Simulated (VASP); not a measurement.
A run of VASP 6.6.1:

Contents of INCAR:

```
PREC = Accurate
ENCUT = 600
EDIFF = 1E-6
ISMEAR = -1
SIGMA = 0.3
LREAL = F
LASPH = T
NELM = 120
ALGO = Normal
ISIF = 2
LWAVE = F
LCHARG = T
GGA = PS
LELF = T
LVHAR = T
NBANDS = 16
GGA_COMPAT = F
```

The input KPOINTS:

```
regular mesh
0
Gamma
  9 9 5
```

File POSCAR:

```
Be3N2
1.0
    2.8177777100      0.0000000000      0.0000000000
   -1.4088888600      2.4402670800      0.0000000000
    0.0000000000      0.0000000000      4.6670220000
Be N
3 2
Direct
    0.0000000000      0.0000000000      0.0000000000
    0.6666666705      0.3333333292      0.6496329994
    0.3333333330      0.6666666708      0.3503670006
    0.3333333330      0.6666666708      0.7470579997
    0.6666666705      0.3333333292      0.2529420003
```

Potentials or basis: VASP PAW PBE potentials, release 64 (Be, N).

Command:

```sh
$ cat potpaw_PBE.64/Be/POTCAR potpaw_PBE.64/N/POTCAR > POTCAR
$ mpirun -np 1 vasp_std > vasp.out
```

Hardware: 1 thread of Intel Xeon 8481C, with other jobs on the host.

Q: Estimate the wall time of this run.

A: It took 21 s on 1 thread of Intel Xeon 8481C, on a shared host, peak memory 0.17 GiB. Counts: scf iterations 12, k points 50.
